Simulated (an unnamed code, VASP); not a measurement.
Two plane-wave programs on ScAl5

```xyz
6
Lattice="2.9383 0.0000 0.0000 0.0000 2.9383 0.0000 0.0000 0.0000 12.1802" Properties=species:S:1:pos:R:3 pbc="T T T"
Sc    1.4691    1.4691    6.0901
Al    0.0000    0.0000    0.0000
Al    1.4691    1.4691    1.9787
Al    0.0000    0.0000    3.9258
Al    0.0000    0.0000    8.2544
Al    1.4691    1.4691   10.2015
```

Alike in both runs: functional PBE; k mesh 14 × 14 × 4; occupations gaussian, width 0.1 eV; collinear spin.

The unnamed code relaxed the structure, and its values are those at the end. VASP's run is a single point on that final structure, the one shown.

|  | VASP | unnamed code |
| --- | --- | --- |
| version | VASP 6.6.1 | unnamed code |
| potentials or method | VASP PAW PBE potentials, release 64 (Sc_sv, Al) | scalar-relativistic, plane waves, PAW |
| plane-wave cutoff (eV) | 520 | 420 |
| valence electrons in the cell | 26 | 26 |

|  | VASP | unnamed code | unnamed code less VASP |
| --- | --- | --- | --- |
| gap on the k mesh at the Fermi level (eV) | none | none | - |
| pressure (GPa) | 0.0 | 0.0 | -0.01 |
| rms of the force components (eV/Å) | 0.004 | 0.001 | -0.0034 |
| net moment per atom (μB) | 0.06 | 0.06 | 0.000 |
| size of the moment on the site where the two differ most (μB) | 0.26 | 0.24 | -0.012 |

Site moments also hang on the region over which each program counts them. A gap of «none» marks a metal or a gap that the smearing closes.

Time and hardware:

- unnamed code: 298 s of wall time on 1 thread of an AMD EPYC (Zen 3), started by `dft run input.yaml --threads 1 --pin off --max-ram 2560MiB --backend cpu --events-out ev --progress --plain --runs-dir out`.

Each run was timed once on a shared host, so it is rough. The unnamed code's time covers its whole relaxation, of 5 steps. The unnamed code was a development build.
